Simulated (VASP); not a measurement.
Sn2C: single point with PBE

Sn2C:

```
CELL_PARAMETERS angstrom
5.19106 -2.54383 0.00000
5.19106 2.54383 0.00000
0.00000 0.00000 4.85463
ATOMIC_POSITIONS crystal
Sn 0.10054 0.60418 0.75000
Sn 0.39582 0.89946 0.75000
Sn 0.60418 0.10054 0.25000
Sn 0.89946 0.39582 0.25000
C 0.92366 0.07634 0.75000
C 0.07634 0.92366 0.25000
```

The cell was generated, and may not be a known phase.

```json
{
  "Program": "VASP 6.6.1",
  "Task": "single point",
  "Functional": "PBE",
  "Potentials or basis": "VASP PAW PBE potentials, release 64 (Sn_d, C)",
  "Cutoff": "600 eV",
  "k mesh": "3 × 3 × 3",
  "Occupations": "gaussian, width 0.2 eV",
  "Spin": "no spin polarisation",
  "Dipole correction": "no",
  "Further INCAR settings": "ALGO = Normal; EDIFF = 1e-06; NBANDS = 41"
}
```

```
Pressure               : -0.3 GPa
Largest force          : 0.043 eV/Å
Band gap on the k mesh : zero (bands 32 and 33 overlap by 0.75 eV)
```

Forces in eV/Å, atoms in the order of the input:
```
Sn  -0.040  0.017  0.000
Sn   0.040  0.017  0.000
Sn  -0.040 -0.017  0.000
Sn   0.040 -0.017  0.000
C    0.000 -0.013  0.000
C    0.000  0.013  0.000
```

Stress tensor (GPa, compression positive):
```
-0.21  0.00  0.00
 0.00 -0.42  0.00
 0.00  0.00 -0.17
```

Levels at points of the mesh, in eV from the Fermi level:
| k point | band 28 | band 29 | band 30 | band 31 | band 32 | band 33 | band 34 | band 35 | band 36 | band 37 |
| --- | --- | --- | --- | --- | --- | --- | --- | --- | --- | --- |
| (0.00, 0.00, 0.00) | -3.24 | -2.35 | -1.93 | -1.38 | -1.14 | -0.44 | 1.52 | 2.09 | 2.23 | 2.26 |

Wall time 86 s on 1 thread of Intel Xeon 8481C (shared host), peak memory 0.3 GiB.

Caveat: the k points lie up to 0.46 Å⁻¹ apart, too coarse for converged energies and pressures of a metal; semilocal functionals underestimate gaps, and a narrow one can read as zero; spin-orbit coupling is left out, which moves the levels of the heavy elements.
